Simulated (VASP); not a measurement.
# GaN (P6_3mc) in VASP: relaxation of cell and atoms with PBEsol

Aim: the relaxation of cell and atoms of GaN with PBEsol.

All numbers are computed with VASP 6.6.1; they aren't measurements. Logs are shortened: lines on timing, memory, paths and dates and some standing lists are left out, and cuts for length are marked.

## 1. The cell of the first run

It takes space group P6_3mc (No. 186, hexagonal). The conventional cell has a = 3.191 Å, b = 3.191 Å, c = 5.183 Å, α = 90.00°, β = 90.00°, γ = 120.00°. Within 2.6 Å of Ga (site symmetry 3m) lie 4 N at 1.94 to 1.95 Å. Within 2.6 Å of N (site symmetry 3m) lie 4 Ga at 1.94 to 1.95 Å.

## 2. Relaxation of cell and atoms, PBEsol

INCAR

```
SYSTEM = GaN
  PREC = Accurate
  ENCUT = 600
  EDIFF = 1E-6
  ISMEAR = 0
  SIGMA = 0.05
  LREAL = .False.
  LASPH = .True.
  NELM = 80
  ALGO = Normal
  ISIF = 3
  LWAVE = .False.
  LCHARG = .False.
  GGA = PS
  IBRION = 2
  NSW = 80
  EDIFFG = -0.01
```

KPOINTS

```
regular mesh
0
Gamma
  12 12 8
  0 0 0
```

POSCAR

```
GaN
1.0
    3.1905645210      0.0000000000      0.0000000000
   -1.5952822606      2.7631099276      0.0000000000
    0.0000000000      0.0000000000      5.1831629168
Ga N
2 2
Direct
    0.3333333333      0.6666666667      0.0000000000
    0.6666666667      0.3333333333      0.5000000000
    0.3333333333      0.6666666667      0.3750000000
    0.6666666667      0.3333333333      0.8750000000
```

Potentials or basis: VASP PAW PBE potentials, release 64 (Ga_d, N).

The run is started by

```console
cat potpaw_PBE.64/Ga_d/POTCAR potpaw_PBE.64/N/POTCAR > POTCAR
mpirun -np 1 vasp_std > vasp.out
```

OUTCAR:

```text
SYSTEM = GaN
   PREC = Accurate
   ENCUT = 600
   EDIFF = 1E-6
   ISMEAR = 0
   LREAL = .False.
   LASPH = .True.
   NELM = 80
   ISIF = 3
   GGA = PS
   IBRION = 2
   NSW = 80
   EDIFFG = -0.01

 ion  position               nearest neighbor table
   1  0.333  0.667  0.000-   3 1.94   4 1.95   4 1.95   4 1.95
   2  0.667  0.333  0.500-   4 1.94   3 1.95   3 1.95   3 1.95
   3  0.333  0.667  0.375-   1 1.94   2 1.95   2 1.95   2 1.95
   4  0.667  0.333  0.875-   2 1.94   1 1.95   1 1.95   1 1.95

  LATTYP: Found a hexagonal cell.
 ALAT       =     3.1905645210
 C/A-ratio  =     1.6245284753

  Lattice vectors:

 A1 = (   3.1905645210,   0.0000000000,   0.0000000000)
 A2 = (  -1.5952822606,   2.7631099276,   0.0000000000)
 A3 = (   0.0000000000,   0.0000000000,   5.1831629168)

Analysis of symmetry for initial positions (statically):
=====================================================================
 Subroutine PRICEL returns:
 Original cell was already a primitive cell.

 Routine SETGRP: Setting up the symmetry group for a
 hexagonal supercell.

 Subroutine GETGRP returns: Found 12 space group operations
 (whereof  6 operations were pure point group operations)
 out of a pool of 24 trial point group operations.

The static configuration has the point symmetry C_3v.
 The point group associated with its full space group is C_6v.

Analysis of symmetry for dynamics (positions and initial velocities):
=====================================================================
 Subroutine PRICEL returns:
 Original cell was already a primitive cell.

 Routine SETGRP: Setting up the symmetry group for a
 hexagonal supercell.

 Subroutine GETGRP returns: Found 12 space group operations
 (whereof  6 operations were pure point group operations)
 out of a pool of 24 trial point group operations.

The dynamic configuration has the point symmetry C_3v.
 The point group associated with its full space group is C_6v.

 Subroutine INISYM returns: Found 12 space group operations
 (whereof  6 operations are pure point group operations),
 and found     1 'primitive' translations

----------------------------------------------------------------------------------------

                                     Primitive cell

  volume of cell :      45.6941

  direct lattice vectors                    reciprocal lattice vectors
     3.190564521  0.000000000  0.000000000     0.313424158  0.180955522  0.000000000
    -1.595282261  2.763109928  0.000000000     0.000000000  0.361911045  0.000000000
     0.000000000  0.000000000  5.183162917     0.000000000  0.000000000  0.192932388

  length of vectors
     3.190564521  3.190564521  5.183162917     0.361911045  0.361911045  0.192932388

  position of ions in fractional coordinates (direct lattice)
     0.333333333  0.666666667  0.000000000
     0.666666667  0.333333333  0.500000000
     0.333333333  0.666666667  0.375000000
     0.666666667  0.333333333  0.875000000

  ion indices of the primitive-cell ions
   primitive index   ion index
                 1           1
                 2           2
                 3           3
                 4           4

----------------------------------------------------------------------------------------

 KPOINTS: regular mesh

Automatic generation of k-mesh.
 Grid dimensions read from file:
 generate k-points for:   12   12    8

 Generating k-lattice:

  Cartesian coordinates                     Fractional coordinates (reciprocal lattice)
     0.026118680  0.015079627  0.000000000     0.083333333 -0.000000000  0.000000000
     0.000000000  0.030159254  0.000000000     0.000000000  0.083333333  0.000000000
     0.000000000  0.000000000  0.024116549     0.000000000  0.000000000  0.125000000

  Length of vectors
     0.030159254  0.030159254  0.024116549

  Shift w.r.t. Gamma in fractional coordinates (k-lattice)
     0.000000000  0.000000000  0.000000000

 Subroutine IBZKPT returns following result:
 ===========================================

 Found     95 irreducible k-points:

 Following reciprocal coordinates:
            Coordinates               Weight
  0.000000  0.000000  0.000000      1.000000
  0.083333  0.000000  0.000000      6.000000
  0.166667  0.000000  0.000000      6.000000
  0.250000  0.000000  0.000000      6.000000
  0.333333  0.000000  0.000000      6.000000
  0.416667  0.000000  0.000000      6.000000
[... 16 lines left out ...]
  0.250000  0.000000  0.125000     12.000000
  0.333333  0.000000  0.125000     12.000000
 [... further k-points ...]
   k-points           NKPTS =     95   k-points in BZ     NKDIM =     95   number of bands    NBANDS=     22
   number of dos      NEDOS =    301   number of ions     NIONS =      4
   total plane-waves  NPLWV =  32928
   dimension x,y,z NGX =    28 NGY =   28 NGZ =   42
   dimension x,y,z NGXF=    56 NGYF=   56 NGZF=   84
   ions per type =               2   2
   NGX,Y,Z   is equivalent  to a cutoff of  14.59, 14.59, 13.47 a.u.
   NGXF,Y,Z  is equivalent  to a cutoff of  29.18, 29.18, 26.94 a.u.
 SYSTEM =  GaN
   PREC   = accura    normal or accurate (medium, high low for compatibility)
   ISTART =      0    job   : 0-new  1-cont  2-samecut
   ICHARG =      2    charge: 1-file 2-atom 10-const
   ISPIN  =      1    spin polarized calculation?
   LNONCOLLINEAR =      F non collinear calculations
   LSORBIT =      F    spin-orbit coupling
   LASPH  =      T    aspherical Exc in radial PAW
   ENCUT  =  600.0 eV  44.10 Ry    6.64 a.u.   6.37  6.37 10.35*2*pi/ulx,y,z
   NELM   =     80;   NELMIN=  2; NELMDL= -5     # of ELM steps
   EDIFF  = 0.1E-05   stopping-criterion for ELM
   LREAL  =      F    real-space projection
   EDIFFG = -.1E-01   stopping-criterion for IOM
   NSW    =     80    number of steps for IOM
   IBRION =      2    ionic relax: 0-MD 1-quasi-New 2-CG
   NFREE  =      1    steps in history (QN), initial steepest desc. (CG)
   ISIF   =      3    stress and relaxation
   ISYM   =      2    0-nonsym 1-usesym 2-fastsym
   POTIM  = 0.5000    time-step for ionic-motion
   TEBEG  =    0.0;   TEEND  =   0.0 temperature during run
   PSTRESS=    0.0 pullay stress
   NELECT =      36.0000    total number of electrons
   NUPDOWN=      -1.0000    fix difference up-down
   EMIN   =  10.00;   EMAX   =-10.00  energy-range for DOS
   EFERMI =   0.00;   METHOD = LEGACY
   ISMEAR =     0;   SIGMA  =   0.05  broadening in eV -4-tet -1-fermi 0-gaus
   EFERMI_NEDOS =   21; number of points for ismear=-14 and -15
   IALGO  =     38    algorithm
   IMIX   =      4    mixing-type and parameters
     AMIX     =   0.40;   BMIX     =  1.00
     AMIX_MAG =   1.60;   BMIX_MAG =  1.00
  volume/ion in A,a.u.               =      11.42        77.09
  Fermi-wavevector in a.u.,A,eV,Ry     =   1.512013  2.857290 31.105406  2.286183
  Thomas-Fermi vector in A             =   2.621994
   LORBIT       =      0    0 simple, 1 ext, 2 COOP (PROOUT), +10 PAW based schemes
   GGA     = PS    functional components
   LHFCALC =     F    Hartree Fock is set to
   AEXX    =    0.0000 exact exchange contribution
   IVDW    =     0    specifies the selected vdW correction
   LEPSILON=     F    determine dielectric tensor
   LRPA    =     F    only Hartree local field effects (RPA)
 conjugate gradient relaxation of ions
 non-spin polarized calculation
 Gauss-broadening in eV      SIGMA  =   0.05
  energy-cutoff  :      600.00
  volume of cell :       45.69
 maximum number of plane-waves:      1550
 NGX is ok and might be reduce to    28

--------------------------------------- Ionic step        1  -------------------------------------------

 number of electron      35.9999996 magnetization

 Free energy of the ion-electron system (eV)
  ---------------------------------------------------
  ext. energy  EPLUGINS =         0.00000000
  ---------------------------------------------------
  free energy    TOTEN  =       -26.26986918 eV

  energy without entropy =      -26.26986918  energy(sigma->0) =      -26.26986918

------------------------ aborting loop because EDIFF is reached ----------------------------------------

  FORCE on cell =-STRESS in cart. coord.  units (eV):
  Direction    XX          YY          ZZ          XY          YZ          ZX
  --------------------------------------------------------------------------------------
  -------------------------------------------------------------------------------------
  Total       -0.5407233     -0.5407233      0.0378945      0.0000000      0.0000000      0.0000000
  in kB      -18.9594236    -18.9594236      1.3286990      0.0000000      0.0000000      0.0000000
  external PRESSURE =     -12.1967161 kB  Pullay stress =       0.0000000 kB
[... 175 lines left out ...]
  energy  without entropy=      -26.2726411619  energy(sigma->0) =      -26.27264116

--------------------------------------- Ionic step        6  -------------------------------------------

 number of electron      35.9999995 magnetization

 Free energy of the ion-electron system (eV)
  ---------------------------------------------------
  ext. energy  EPLUGINS =         0.00000000
  ---------------------------------------------------
  free energy    TOTEN  =       -26.27266084 eV

  energy without entropy =      -26.27266084  energy(sigma->0) =      -26.27266084

 E-fermi :   5.4922     XC(G=0): -11.9382

 val. band max:        5.2569122613   @ k =   0.0000   0.0000   0.0000
 cond. band min:       7.1605253442   @ k =   0.0000   0.0000   0.0000
 fundamental gap:      1.9036130829
 Fermi energy:         5.4922476549

 k-point     1 :       0.0000    0.0000    0.0000
  band No.  band energies     occupation
      1     -10.7778      2.00000
      2      -9.8027      2.00000
      3      -8.1519      2.00000
      4      -8.1354      2.00000
      5      -8.1354      2.00000
      6      -8.0723      2.00000
[... 574 lines left out ...]
      6      -7.9205      2.00000
[... 14 lines left out ...]
     21      12.1008      0.00000
     22      13.5468      0.00000

 [... further k-points ...]

------------------------ aborting loop because EDIFF is reached ----------------------------------------

  FORCE on cell =-STRESS in cart. coord.  units (eV):
  Direction    XX          YY          ZZ          XY          YZ          ZX
  --------------------------------------------------------------------------------------
  -------------------------------------------------------------------------------------
  Total       -0.0226713     -0.0226713     -0.0330815      0.0000000      0.0000000      0.0000000
  in kB       -0.8000011     -0.8000011     -1.1673445      0.0000000      0.0000000      0.0000000
  external PRESSURE =      -0.9224489 kB  Pullay stress =       0.0000000 kB
[... 19 lines left out ...]
  FREE ENERGIE OF THE ION-ELECTRON SYSTEM (eV)
  ---------------------------------------------------
  free  energy   TOTEN  =       -26.2726608444 eV

  energy  without entropy=      -26.2726608444  energy(sigma->0) =      -26.27266084

 reached required accuracy - stopping structural energy minimisation
```

It took 5.6 min on 1 thread of Intel Xeon Platinum 8559C (Emerald Rapids), shared host; peak memory 0.25 GiB.

What came out:

* Free energy: -26.2727 eV
* Relaxed volume: 11.35 Å³/atom
* Relaxed cell: a = 3.180 Å, b = 3.180 Å, c = 5.184 Å, α = 90.00°, β = 90.00°, γ = 120.00°
* Space group after relaxing (to 0.1 Å): P6_3mc (No. 186)
* Energy gained by relaxing: 0.7 meV/atom
* Ionic steps: 6
* Pressure after relaxing: -0.1 GPa
* Largest force after relaxing: 0.006 eV/Å
* Band gap on the k mesh: 1.90 eV

Forces in eV/Å, atoms in the order of the input:
```
Ga   0.000  0.000 -0.006
Ga   0.000  0.000 -0.006
N    0.000  0.000  0.006
N    0.000  0.000  0.006
```

Step by step:
| step | energy change (eV) | largest force (eV/Å) | pressure (GPa) | volume (Å³) |
| --- | --- | --- | --- | --- |
| 1 | 0.0000 | 0.1285 | -1.22 | 45.69 |
| 2 | -0.0007 | 0.0887 | 1.13 | 45.12 |
| 3 | -0.0028 | 0.0118 | 0.17 | 45.39 |
| 4 | -0.0028 | 0.0167 | -0.08 | 45.40 |
| 5 | -0.0028 | 0.0137 | 0.00 | 45.39 |
| 6 | -0.0028 | 0.0060 | -0.09 | 45.40 |

Final structure:
```xyz
4
Lattice="3.1802 0.0000 0.0000 -1.5901 2.7541 0.0000 0.0000 0.0000 5.1839" Properties=species:S:1:pos:R:3 pbc="T T T"
Ga    0.0000    1.8361    5.1801
Ga    1.5901    0.9180    2.5882
N     0.0000    1.8361    1.9477
N     1.5901    0.9180    4.5396
```

Caveat: the PAW data sets were made with another functional, which shifts forces and pressure a little.
